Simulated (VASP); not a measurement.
**PdRuS3: relaxation of cell and atoms with PBE**

Crystal: PdRuS3.

```
CELL_PARAMETERS angstrom
4.58117 0.00000 0.00000
0.00000 4.58117 0.00000
0.00000 0.00000 4.58117
ATOMIC_POSITIONS crystal
Ru 0.50000 0.50000 0.50000
Pd 0.00000 0.00000 0.00000
S 0.00000 0.50000 0.50000
S 0.50000 0.00000 0.50000
S 0.50000 0.50000 0.00000
```

| Quantity | Value |
| --- | --- |
| Program | VASP 6.6.1 |
| Task | relaxation of cell and atoms |
| Functional | PBE |
| Potentials or basis | VASP PAW PBE potentials, release 64 (Ru_pv, Pd, S) |
| Cutoff | 600 eV |
| k mesh | 8 × 8 × 8 |
| Occupations | gaussian, width 0.1 eV |
| Spin | no spin polarisation |
| Dipole correction | no |
| Further INCAR settings | ALGO = Normal; EDIFF = 1e-06; IBRION = 2; EDIFFG = -0.01; NSW = 100; ISIF = 3 |

* Relaxed volume: 19.31 Å³/atom
* Relaxed cell: a = 4.587 Å, b = 4.587 Å, c = 4.587 Å, α = 90.00°, β = 90.00°, γ = 90.00°
* Space group after relaxing (to 0.1 Å): Pm-3m (No. 221)
* Energy gained by relaxing: 0.1 meV/atom
* Ionic steps: 3
* Pressure after relaxing: 0.0 GPa

The path:
```
step  energy change (eV)  largest force (eV/Å)  pressure (GPa)  volume (Å³)
   1              0.0000                0.0000            0.38        96.15
   2             -0.0003                0.0000           -0.23        96.78
   3             -0.0005                0.0000            0.00        96.54
```

Final structure:
```
CELL_PARAMETERS angstrom
4.58749 0.00000 0.00000
0.00000 4.58749 0.00000
0.00000 0.00000 4.58749
ATOMIC_POSITIONS crystal
Ru 0.50000 0.50000 0.50000
Pd 0.00000 0.00000 0.00000
S 0.00000 0.50000 0.50000
S 0.50000 0.00000 0.50000
S 0.50000 0.50000 0.00000
```

Levels at points of the mesh, in eV from the Fermi level:
| k point | band 19 | band 20 | band 21 | band 22 | band 23 | band 24 |
| --- | --- | --- | --- | --- | --- | --- |
| (0.00, 0.00, 0.00) | -1.16 | -1.16 | -0.71 | -0.71 | -0.71 | -0.62 |
| (0.50, 0.00, 0.00) | -0.83 | -0.18 | -0.04 | -0.04 | 0.35 | 0.35 |
| (0.50, 0.50, 0.00) | -1.12 | -0.08 | 0.38 | 0.46 | 0.86 | 0.86 |
| (0.50, 0.50, 0.50) | 0.04 | 0.04 | 0.16 | 0.16 | 0.16 | 0.80 |

It took 2.3 min on 1 thread of Intel Xeon 8481C (shared host), peak memory 0.33 GiB.

Caveat: the highest band is partly filled, so the run has too few bands.
